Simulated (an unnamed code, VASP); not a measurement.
# One calculation of ZnH5, two programs

```
CELL_PARAMETERS angstrom
-3.32570 3.32570 2.04094
3.32570 -3.32570 2.04094
3.32570 3.32570 -2.04094
ATOMIC_POSITIONS crystal
Zn 0.50000 0.50000 0.00000
H 0.00000 0.55582 0.55582
H 0.00000 0.44418 0.44418
H 0.44418 0.00000 0.44418
H 0.55582 0.00000 0.55582
H 0.00000 0.00000 0.00000
```

Alike in both runs: task relaxation of cell and atoms; functional PBE; k mesh 12 × 12 × 12; occupations gaussian, width 0.1 eV; no spin polarisation.

|  | VASP | unnamed code |
| --- | --- | --- |
| version | VASP 6.6.1 | unnamed code |
| potentials or method | VASP PAW PBE potentials, release 64 (Zn, H) | scalar-relativistic, plane waves, PAW |
| plane-wave cutoff (eV) | 600 | 420 |
| valence electrons in the cell | 17 | 17 |

VASP gave:

```
gap on the k mesh at the Fermi level, each at its own relaxed structure (eV)  : none
relaxed volume (Å³/atom)                                                      : 15.08
relaxed length of the cell vector where the two differ most in proportion (Å) : 5.127
```

**Question.** Estimate the unnamed code's values.

**Answer.** gap on the k mesh at the Fermi level, each at its own relaxed structure (eV): none; relaxed volume (Å³/atom): 15.13; relaxed length of the cell vector where the two differ most in proportion (Å): 5.133.

A gap of «none» marks a metal or a gap that the smearing closes.

Run times:

- unnamed code: 101 s of wall time on 1 thread of an Arm Neoverse N1, started by `dft run input.yaml --threads 1 --pin off --max-ram 2560MiB --backend cpu --events-out ev --progress --plain --runs-dir out`.

Each time is that of a single run on a shared host, so it is rough. The unnamed code's time covers its whole relaxation, of 4 steps. The unnamed code was a development build.
